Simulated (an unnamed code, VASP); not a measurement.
Two plane-wave programs on Ru

```xyz
1
Lattice="0.0000 1.9150 1.9150 1.9150 0.0000 1.9150 1.9150 1.9150 0.0000" Properties=species:S:1:pos:R:3 pbc="T T T"
Ru    0.0000    0.0000    0.0000
```

Alike in both runs: functional r2SCAN; dispersion D4; k mesh 12 × 12 × 12; occupations fermi-dirac, width 0.1 eV; non-collinear spin, spin-orbit coupling; Hubbard terms Ru d U = 2.0 eV.

```csv
,VASP,unnamed code
version,VASP 6.6.1,unnamed code
potentials or method,"VASP PAW PBE potentials, release 64 (Ru_pv)",unnamed-code NC
plane-wave cutoff (eV),520,1250
valence electrons in the cell,14,16
task,single point,density of states
```

```tsv
	VASP	unnamed code	unnamed code less VASP
pressure (GPa)	-13.2	-13.3	-0.19
```

VASP's potentials were made for PBE, not for r2SCAN. The programs project onto different local orbitals, so the same U acts differently, and such runs can settle in different states. VASP's potentials hold 14 valence electrons a cell and the unnamed code's 16, so a difference there can come from the potentials and not from the codes.

Cost of the runs:

|  | VASP | unnamed code |
| --- | --- | --- |
| wall time | not given | 96 s |
| run on | 1 core | 1 thread |
| processor | AMD EPYC 9R45 (Zen 5) | Intel Xeon Platinum 8259CL (Skylake/Cascade Lake) |
| launch command | `mpirun -np 1 vasp_ncl > vasp.out` | `dft run input.yaml --threads 1 --pin off --max-ram 2560MiB --backend cpu --events-out ev --progress --plain --runs-dir out` |

Each time is that of a single run on a host shared with other jobs, which can slow it. A time includes anything else that the run computed. The unnamed code was a development build. These times show the scale of the cost.
